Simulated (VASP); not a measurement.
A run of VASP 6.6.1 is set up as follows.

The input INCAR:

```
SYSTEM = ZrSe2
PREC = Accurate
ENCUT = 400
EDIFF = 1E-6
ISMEAR = 0
SIGMA = 0.05
LREAL = .False.
LASPH = .True.
NELM = 120
ALGO = Normal
ISIF = 2
LWAVE = .False.
LCHARG = .False.
LDIPOL = .True.
IDIPOL = 3
DIPOL = 0.5 0.5 0.397
GGA = PE
IVDW = 12
NBANDS = 33
GGA_COMPAT = .False.
NELMDL = -8
```

The input KPOINTS:

```
regular mesh
0
Gamma
  9 9 1
  0 0 0
```

POSCAR

```
ZrSe2
1.0
    3.7546299766      0.0000000000      0.0000000000
   -1.8773149883      3.2516049415      0.0000000000
    0.0000000000      0.0000000000     23.8752162752
Se Zr
4 2
Direct
    0.6666666667      0.3333333333      0.1884799680
    0.3333333333      0.6666666667      0.3219911413
    0.5000000000      1.3333333333      0.4710997382
    0.1666666667      1.6666666667      0.6046109115
    0.0000000000      0.0000000000      0.2552355547
   -0.1666666667      1.0000000000      0.5378553249
```

Potentials or basis: VASP PAW PBE potentials, release 64 (Se, Zr_sv).

The run is started by

```bash
$ cat potpaw_PBE.64/Se/POTCAR potpaw_PBE.64/Zr_sv/POTCAR > POTCAR
$ mpirun -np 1 vasp_std > vasp.out
```

Task: Estimate the dispersion energy per atom.

Result: -0.313 eV.

Task: What does it give for the band gap on the k mesh?

Result: 0.33 eV (least direct gap 1.07 eV).

Task: Estimate the largest force.

Result: 0.098 eV/Å.

Forces on the atoms (eV/Å):
```
Se  -0.003  0.001 -0.012
Se  -0.010  0.003  0.098
Se   0.010 -0.003 -0.098
Se   0.003 -0.001  0.012
Zr  -0.001  0.000  0.049
Zr   0.001  0.000 -0.049
```

Caveat: the cell differs from its parent crystal (layers slid over each other); semilocal functionals underestimate gaps, and a narrow one can read as zero.

The PBE+D3(BJ) single point behind this (6 atoms in its input) took 12 min of wall time on one MPI rank of virtual AMD Turin. The host was shared with other jobs.
